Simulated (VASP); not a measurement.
# LiH3O2 (P1) in VASP: notebook

The runs below take LiH3O2 through single point, with PBE.

All numbers are computed with VASP 6.6.1; they aren't measurements. Logs are shortened: lines on timing, memory, paths and dates and some standing lists are left out, and cuts for length are marked.

## (1) The cell of the first run

The typed cell holds 12 atoms: a = 5.510 Å, b = 5.510 Å, c = 3.135 Å, α = 76.21°, β = 78.79°, γ = 98.60°.

## (2) Single point, PBE

INCAR reads:

```
PREC     = Accurate       # precision mode
ENCUT    = 520            # plane-wave cutoff, eV
EDIFF    = 1E-6           # SCF threshold, eV
ISMEAR   = 1              # smearing method
SIGMA    = 0.15           # smearing width, eV
LREAL    = F              # projectors in reciprocal space
LASPH    = T              # aspherical terms in the spheres
NELM     = 100            # most SCF steps
ALGO     = Normal         # electronic algorithm
ISIF     = 2              # what is computed and relaxed
LWAVE    = F              # write WAVECAR
LCHARG   = T              # write CHGCAR
GGA      = PE             # functional
LELF     = T              # ELF
LVHAR    = T            
NBANDS   = 30             # bands
```

KPOINTS reads:

```
regular mesh
0
Gamma
  3 3 5
```

POSCAR reads:

```
LiH3O2
1.0
    3.5928860000      4.1766250000      0.0783950000
    3.5934080000     -4.1770910000     -0.0485300000
    1.0523560000     -0.0459200000     -2.9528200000
Li O H
2 4 6
Direct
    0.3581027096      0.6918100060      0.5169725626
    0.6717733174      0.3347779514      0.5251799619
    0.2963948884      0.2690550879      0.5938962192
    0.6969150071      0.7342917833      0.3633284358
    0.2114030859      0.8022668228      0.9933338084
    0.7886949102      0.2064196062      0.9955226509
    0.2925099933      0.3086494084      0.2207291894
    0.7658868270      0.7489146758      0.6189093370
    0.2697978422      0.9856844259      0.8304849387
    0.0214255643      0.8007265401      0.0843842151
    0.7309085304     -0.0047978724      0.1209492671
    0.9784496191      0.2264102930      0.8589883116
```

Potentials or basis: VASP PAW PBE potentials, release 64 (Li_sv, O, H).

Started as:

```sh
$ cat potpaw_PBE.64/Li_sv/POTCAR potpaw_PBE.64/O/POTCAR potpaw_PBE.64/H/POTCAR > POTCAR
$ mpirun -np 1 vasp_std > vasp.out
```

OUTCAR:

```text
PREC = Accurate
   ENCUT = 520
   EDIFF = 1E-6
   ISMEAR = 1
   LREAL = F
   LASPH = T
   NELM = 100
   ISIF = 2
   GGA = PE

 ion  position               nearest neighbor table
   1  0.358  0.692  0.517-   4 1.80   5 1.83   5 1.98   3 2.25
   2  0.672  0.335  0.525-   6 1.76   6 1.99   3 2.01   4 2.11
   3  0.296  0.269  0.594-   7 1.14   2 2.01   1 2.25
   4  0.697  0.734  0.363-   8 0.97  11 1.42   1 1.80   2 2.11
   5  0.211  0.802  0.993-   9 0.99  10 1.03   1 1.83   1 1.98
   6  0.789  0.206  0.996-  12 1.03  11 1.11   2 1.76   2 1.99
   7  0.293  0.309  0.221-   3 1.14
   8  0.766  0.749  0.619-   4 0.97
   9  0.270  0.986  0.830-   5 0.99
  10  0.021  0.801  0.084-   5 1.03
  11  0.731  0.995  0.121-   6 1.11   4 1.42
  12  0.978  0.226  0.859-   6 1.03

  LATTYP: Found a triclinic cell.
 ALAT       =     5.5099157866
 B/A-ratio  =     1.2429590285
 C/A-ratio  =     1.0000634625
 COS(alpha) =     0.0111979842
 COS(beta)  =     0.1495084867
 COS(gamma) =     0.8935127944

  Lattice vectors:

 A1 = (   3.5928860000,   4.1766250000,   0.0783950000)
 A2 = (   4.6452420000,   4.1307050000,  -2.8744250000)
 A3 = (  -3.5934080000,   4.1770910000,   0.0485300000)

Analysis of symmetry for initial positions (statically):
=====================================================================
 Subroutine PRICEL returns:
 Original cell was already a primitive cell.

 Routine SETGRP: Setting up the symmetry group for a
 triclinic supercell.

 Subroutine GETGRP returns: Found  1 space group operations
 (whereof  1 operations were pure point group operations)
 out of a pool of  2 trial point group operations.

The static configuration has the point symmetry C_1 .

Analysis of symmetry for dynamics (positions and initial velocities):
=====================================================================
 Subroutine PRICEL returns:
 Original cell was already a primitive cell.

 Routine SETGRP: Setting up the symmetry group for a
 triclinic supercell.

 Subroutine GETGRP returns: Found  1 space group operations
 (whereof  1 operations were pure point group operations)
 out of a pool of  2 trial point group operations.

The dynamic configuration has the point symmetry C_1 .

 Subroutine INISYM returns: Found  1 space group operations
 (whereof  1 operations are pure point group operations),
 and found     1 'primitive' translations

----------------------------------------------------------------------------------------

                                     Primitive cell

  volume of cell :      88.7426

  direct lattice vectors                    reciprocal lattice vectors
     3.592886000  4.176625000  0.078395000     0.138963372  0.118991527  0.047674713
     3.593408000 -4.177091000 -0.048530000     0.138932412 -0.120479301  0.051387747
     1.052356000 -0.045920000 -2.952820000     0.001405993  0.005139223 -0.338238155

  length of vectors
     5.509915787  5.510265460  3.135076993     0.189057347  0.190940247  0.338280117

  position of ions in fractional coordinates (direct lattice)
     0.358102710  0.691810006  0.516972563
     0.671773317  0.334777951  0.525179962
     0.296394888  0.269055088  0.593896219
     0.696915007  0.734291783  0.363328436
     0.211403086  0.802266823  0.993333808
     0.788694910  0.206419606  0.995522651
     0.292509993  0.308649408  0.220729189
     0.765886827  0.748914676  0.618909337
     0.269797842  0.985684426  0.830484939
     0.021425564  0.800726540  0.084384215
     0.730908530  0.995202128  0.120949267
     0.978449619  0.226410293  0.858988312

  ion indices of the primitive-cell ions
   primitive index   ion index
                 1           1
                 2           2
                 3           3
                 4           4
                 5           5
                 6           6
                 7           7
                 8           8
                 9           9
                10          10
                11          11
                12          12

----------------------------------------------------------------------------------------

 KPOINTS: regular mesh

Automatic generation of k-mesh.
 Grid dimensions read from file:
 generate k-points for:    3    3    5

 Generating k-lattice:

  Cartesian coordinates                     Fractional coordinates (reciprocal lattice)
     0.046321124  0.039663842  0.015891571     0.333333333 -0.000000000  0.000000000
     0.046310804 -0.040159767  0.017129249     0.000000000  0.333333333  0.000000000
     0.000281199  0.001027845 -0.067647631     0.000000000 -0.000000000  0.200000000

  Length of vectors
     0.063019116  0.063646749  0.067656023

  Shift w.r.t. Gamma in fractional coordinates (k-lattice)
     0.000000000  0.000000000  0.000000000

 Subroutine IBZKPT returns following result:
 ===========================================

 Found     23 irreducible k-points:

 Following reciprocal coordinates:
            Coordinates               Weight
  0.000000  0.000000  0.000000      1.000000
  0.333333 -0.000000  0.000000      2.000000
  0.000000  0.333333  0.000000      2.000000
  0.333333  0.333333  0.000000      2.000000
 -0.333333  0.333333  0.000000      2.000000
  0.000000  0.000000  0.200000      2.000000
[... 15 lines left out ...]
  0.333333 -0.333333  0.400000      2.000000
 -0.333333 -0.333333  0.400000      2.000000
   k-points           NKPTS =     23   k-points in BZ     NKDIM =     23   number of bands    NBANDS=     30
   number of dos      NEDOS =    301   number of ions     NIONS =     12
   total plane-waves  NPLWV =  42336
   dimension x,y,z NGX =    42 NGY =   42 NGZ =   24
   dimension x,y,z NGXF=    84 NGYF=   84 NGZF=   48
   ions per type =               2   4   6
   NGX,Y,Z   is equivalent  to a cutoff of  12.67, 12.67, 12.73 a.u.
   NGXF,Y,Z  is equivalent  to a cutoff of  25.34, 25.34, 25.45 a.u.
 SYSTEM =  unknown system
   PREC   = accura    normal or accurate (medium, high low for compatibility)
   ISTART =      0    job   : 0-new  1-cont  2-samecut
   ICHARG =      2    charge: 1-file 2-atom 10-const
   ISPIN  =      1    spin polarized calculation?
   LNONCOLLINEAR =      F non collinear calculations
   LSORBIT =      F    spin-orbit coupling
   LASPH  =      T    aspherical Exc in radial PAW
   ENCUT  =  520.0 eV  38.22 Ry    6.18 a.u.  10.24 10.25  5.83*2*pi/ulx,y,z
   NELM   =    100;   NELMIN=  2; NELMDL= -5     # of ELM steps
   EDIFF  = 0.1E-05   stopping-criterion for ELM
   LREAL  =      F    real-space projection
[... 7 lines left out ...]
   TEBEG  =    0.0;   TEEND  =   0.0 temperature during run
   PSTRESS=    0.0 pullay stress
   NELECT =      36.0000    total number of electrons
   NUPDOWN=      -1.0000    fix difference up-down
   EMIN   =  10.00;   EMAX   =-10.00  energy-range for DOS
   EFERMI =   0.00;   METHOD = LEGACY
   ISMEAR =     1;   SIGMA  =   0.15  broadening in eV -4-tet -1-fermi 0-gaus
   EFERMI_NEDOS =   21; number of points for ismear=-14 and -15
   IALGO  =     38    algorithm
   IMIX   =      4    mixing-type and parameters
     AMIX     =   0.40;   BMIX     =  1.00
     AMIX_MAG =   1.60;   BMIX_MAG =  1.00
  volume/ion in A,a.u.               =       7.40        49.91
  Fermi-wavevector in a.u.,A,eV,Ry     =   1.211895  2.290149 19.982731  1.468689
  Thomas-Fermi vector in A             =   2.347396
   LORBIT       =      0    0 simple, 1 ext, 2 COOP (PROOUT), +10 PAW based schemes
   GGA     = PE    functional components
   LHFCALC =     F    Hartree Fock is set to
   AEXX    =    0.0000 exact exchange contribution
   IVDW    =     0    specifies the selected vdW correction
   LEPSILON=     F    determine dielectric tensor
   LRPA    =     F    only Hartree local field effects (RPA)
 non-spin polarized calculation
 Methfessel and Paxton  Order N= 1 SIGMA  =   0.15
  energy-cutoff  :      520.00
  volume of cell :       88.74
 maximum number of plane-waves:      2404
 NGX is ok and might be reduce to    42
   NGX = 21   NGY = 21   NGZ = 11

 number of electron      36.0000012 magnetization

 Free energy of the ion-electron system (eV)
  ---------------------------------------------------
  ext. energy  EPLUGINS =         0.00000000
  ---------------------------------------------------
  free energy    TOTEN  =       -58.61885997 eV

  energy without entropy =      -58.62884598  energy(sigma->0) =      -58.62218864

 E-fermi :  -0.7296     XC(G=0):  -8.7384

 val. band max:       -0.7831929322   @ k =  -0.3333   0.3333   0.4000
 cond. band min:       3.4208927016   @ k =   0.0000   0.0000   0.0000
 fundamental gap:      4.2040856338
 Fermi energy:        -0.7296035751

 k-point     1 :       0.0000    0.0000    0.0000
  band No.  band energies     occupation
      1     -43.1192      2.00000
      2     -42.8409      2.00000
      3     -20.1878      2.00000
      4     -19.2953      2.00000
      5     -18.4001      2.00000
      6     -16.9281      2.00000
[... 22 lines left out ...]
     29      13.5705      0.00000
     30      14.3044      0.00000

 k-point     2 :       0.3333   -0.0000    0.0000
  band No.  band energies     occupation
      1     -43.1192      2.00000
      2     -42.8409      2.00000
      3     -20.1580      2.00000
      4     -19.3239      2.00000
      5     -18.4112      2.00000
      6     -16.9403      2.00000
[... 22 lines left out ...]
     29      13.4594      0.00000
     30      14.1207      0.00000

 k-point     3 :       0.0000    0.3333    0.0000
  band No.  band energies     occupation
      1     -43.1192      2.00000
      2     -42.8409      2.00000
      3     -20.1680      2.00000
      4     -19.2782      2.00000
      5     -18.4551      2.00000
      6     -16.9385      2.00000
[... 649 lines left out ...]
     29      13.2156      0.00000
     30      13.5522      0.00000

 k-point    23 :      -0.3333   -0.3333    0.4000
  band No.  band energies     occupation
      1     -43.1117      2.00000
      2     -42.8330      2.00000
      3     -20.0132      2.00000
      4     -19.1356      2.00000
      5     -18.2620      2.00000
      6     -16.6237      2.00000
[... 22 lines left out ...]
     29      13.2910      0.00000
     30      13.5718      0.00000

------------------------ aborting loop because EDIFF is reached ----------------------------------------

  FORCE on cell =-STRESS in cart. coord.  units (eV):
  Direction    XX          YY          ZZ          XY          YZ          ZX
  --------------------------------------------------------------------------------------
  -------------------------------------------------------------------------------------
  Total        2.0085970      0.3982675     -1.9139420     -0.8429398     -0.4868791      1.0400937
  in kB       36.2636321      7.1904051    -34.5547108    -15.2186130     -8.7902182     18.7780704
  external PRESSURE =       2.9664421 kB  Pullay stress =       0.0000000 kB

 VOLUME and BASIS-vectors are now :
 -----------------------------------------------------------------------------
  energy-cutoff  :      520.00
  volume of cell :       88.74
      direct lattice vectors                 reciprocal lattice vectors
     3.592886000  4.176625000  0.078395000     0.138963372  0.118991527  0.047674713
     3.593408000 -4.177091000 -0.048530000     0.138932412 -0.120479301  0.051387747
     1.052356000 -0.045920000 -2.952820000     0.001405993  0.005139223 -0.338238155

 POSITION                                       TOTAL-FORCE (eV/Angst)
 -----------------------------------------------------------------------------------
      4.31662     -1.41783     -1.53203        -1.074088      0.236905      0.252546
      4.16928      1.38323     -1.51434        -0.392002     -0.870805      0.976263
      2.65673      0.08679     -1.74349        -0.472621     -1.032882      3.775481
      5.52490     -0.17313     -1.05384         0.200997      0.663295      0.697355
      4.68776     -2.51380     -2.95550        -1.560245     -0.312655     -1.356351
      4.62309      2.38613     -2.88779        -0.102019      1.550159     -0.394480
      2.39234     -0.07769     -0.64382         0.793404      0.664270     -4.083194
      6.09421      0.04212     -1.80383         0.259313     -0.062346     -0.530468
      5.38528     -3.02858     -2.47896         1.249673     -1.009966      0.936839
      3.04312     -3.25910     -0.28635         0.086961      1.190008     -0.060122
      6.32952     -1.10987     -0.34814         1.092217     -0.535240     -0.126942
      5.23300      3.10144     -2.47072        -0.081589     -0.480744     -0.086928
 -----------------------------------------------------------------------------------
    total drift:                               -0.000296     -0.000135      0.000479

  FREE ENERGIE OF THE ION-ELECTRON SYSTEM (eV)
  ---------------------------------------------------
  free  energy   TOTEN  =       -58.6188599665 eV

  energy  without entropy=      -58.6288459837  energy(sigma->0) =      -58.62218864
```

Run time: 77 s. Hardware: 1 thread of Intel Xeon Platinum 8259CL at 2.50GHz (Skylake/Cascade Lake), shared host; peak memory 0.21 GiB.

Results:

```
Free energy            : -58.6189 eV
Largest force          : 4.212 eV/Å
Band gap on the k mesh : 4.20 eV (least direct gap 4.30 eV)
```

Forces in eV/Å, atoms in the order of the input:
```
Li  -1.074  0.237  0.253
Li  -0.392 -0.871  0.976
O   -0.473 -1.033  3.775
O    0.201  0.663  0.697
O   -1.560 -0.313 -1.356
O   -0.102  1.550 -0.394
H    0.793  0.664 -4.083
H    0.259 -0.062 -0.530
H    1.250 -1.010  0.937
H    0.087  1.190 -0.060
H    1.092 -0.535 -0.127
H   -0.082 -0.481 -0.087
```

Levels at points of the mesh, in eV from the valence-band top:
```tsv
k point	band 15	band 16	band 17	band 18	band 19	band 20	band 21	band 22
(0.00, 0.00, 0.00)	-0.99	-0.84	-0.20	-0.10	4.20	6.46	8.79	9.33
```

Caveat: the k points lie up to 0.43 Å⁻¹ apart; the cutoff is under 1.25 times the usual one of these potentials, so pressure, stress and relaxed cells hold a basis-set (Pulay) error; forces of over 1 eV/Å act on the atoms, so gaps and moduli don't describe the material at rest.

## (3) Single point, PBE

INCAR reads:

```
PREC = Accurate
ENCUT = 520
EDIFF = 1E-7
ISMEAR = 1
SIGMA = 0.15
LREAL = F
LASPH = T
NELM = 100
ALGO = Normal
ISIF = 2
LWAVE = F
LCHARG = F
GGA = PE
NBANDS = 30
```

KPOINTS reads:

```
Automatic mesh
0
Gamma
  3 3 5
```

POSCAR reads:

```
LiH3O2
1.0
    3.5928860000      4.1766250000      0.0783950000
    3.5934080000     -4.1770910000     -0.0485300000
    1.0523560000     -0.0459200000     -2.9528200000
Li O H
2 4 6
Direct
    0.3620050427      0.6981556602      0.5474430853
    0.6844661350      0.3186090758      0.5219135011
    0.3069703050      0.2594630646      0.5897434299
    0.6737500604      0.7381409609      0.3550387952
    0.2114878998      0.8146002960      0.9934469563
    0.7894688470      0.1966499444      1.0058059714
    0.3196113893      0.3120256260      0.2155157887
    0.7730119499      0.7643567939      0.5807306360
    0.2859398587      1.0423115182      0.7316964384
    0.0295143110      0.8145172315      0.0708103620
    0.7412510424      0.0010405097      0.1188443182
    0.9815869035      0.2494256219      0.8620183011
```

Potentials or basis: VASP PAW PBE potentials, release 64 (Li_sv, O, H).

Started as:

```sh
$ cat potpaw_PBE.64/Li_sv/POTCAR potpaw_PBE.64/O/POTCAR potpaw_PBE.64/H/POTCAR > POTCAR
$ mpirun -np 1 vasp_std > vasp.out
```

Wall time 71 s (1 thread of Intel Xeon Platinum 8259CL at 2.50GHz (Skylake/Cascade Lake), shared host); peak memory 0.21 GiB.

Results (log left out):

```
Free energy            : -58.1801 eV
Largest force          : 4.064 eV/Å
Band gap on the k mesh : 4.11 eV (least direct gap 4.15 eV)
```

Forces in eV/Å, atoms in the order of the input:
```
Li  -1.550 -0.848  0.257
Li  -0.105 -1.242  0.981
O    0.043 -0.969  3.946
O    1.797  2.161 -0.234
O    0.130 -0.060 -0.310
O    2.525  0.147  0.727
H    0.368  0.573 -3.935
H   -0.882 -0.288  0.264
H   -0.458 -0.274 -0.600
H   -0.181  0.454 -0.092
H   -0.673  0.660 -0.451
H   -1.015 -0.315 -0.554
```

Levels at points of the mesh, in eV from the valence-band top:
```csv
k point,band 14,band 15,band 16,band 17,band 18,band 19,band 20,band 21,band 22,band 23
"(0.00, 0.00, 0.00)",-1.18,-0.53,-0.41,-0.04,-0.04,4.11,6.61,8.59,9.23,10.53
```

Caveat: the k points lie up to 0.43 Å⁻¹ apart; the cutoff is under 1.25 times the usual one of these potentials, so pressure, stress and relaxed cells hold a basis-set (Pulay) error; forces of over 1 eV/Å act on the atoms, so gaps and moduli don't describe the material at rest. A k mesh can miss the band edges.
